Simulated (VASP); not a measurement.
The system is ZnO.

```
CELL_PARAMETERS angstrom
3.24931 0.00000 0.00000
-1.62465 2.81398 0.00000
0.00000 0.00000 5.20571
ATOMIC_POSITIONS crystal
Zn 0.33333 0.66667 0.50000
Zn 0.66667 0.33333 0.00000
O 0.66667 0.33333 0.37901
O 0.33333 0.66667 0.87901
```

| Quantity | Value |
| --- | --- |
| Program | VASP 6.6.1 |
| Task | relaxation of cell and atoms |
| Functional | LDA |
| Potentials or basis | VASP PAW LDA potentials, release 64 (Zn, O) |
| Cutoff | 600 eV |
| k mesh | 4 × 4 × 2, shifted |
| Occupations | gaussian, width 0.01 eV |
| Spin | no spin polarisation |

At the start: pressure -6.2 GPa; volume 11.90 Å³/atom.

Q: Where does the relaxation end?

A: Over 11 steps the energy falls by 10.5 meV/atom and the volume is 11.40 Å³/atom (-4.2 %); space group P6_3mc (No. 186, to 0.1 Å) before and after.

Step by step:
```tsv
step	energy change (eV)	largest force (eV/Å)	pressure (GPa)	volume (Å³)
1	0.0000	0.0567	-6.24	47.60
2	-0.0263	0.0500	4.34	44.47
3	-0.0415	0.0021	-0.01	45.61
4	-0.0415	0.0034	0.17	45.57
5	-0.0416	0.0248	0.11	45.58
6	-0.0416	0.0310	0.07	45.59
7	-0.0418	0.0176	-0.05	45.63
8	-0.0418	0.0099	-0.13	45.65
9	-0.0418	0.0055	-0.30	45.70
10	-0.0418	0.0042	-0.16	45.67
11	-0.0419	0.0018	0.05	45.60
```

Final structure:
```
Zn O
1.0
     3.19214    0.00000    0.00000
    -1.59607    2.76447    0.00000
     0.00000    0.00000    5.16770
Zn O
2 2
Direct
  0.33333 0.66667 0.50050
  0.66667 0.33333 0.00050
  0.66667 0.33333 0.37851
  0.33333 0.66667 0.87851
```

Caveat: the k points lie up to 0.61 Å⁻¹ apart in the final cell.

Time and hardware: the LDA cell relaxation behind this (4 atoms in its input) took 12 min on one MPI rank of Intel Xeon 8481C. Command: `mpirun -np 1 vasp_std > vasp.out`. The host was shared, so the time is rough.
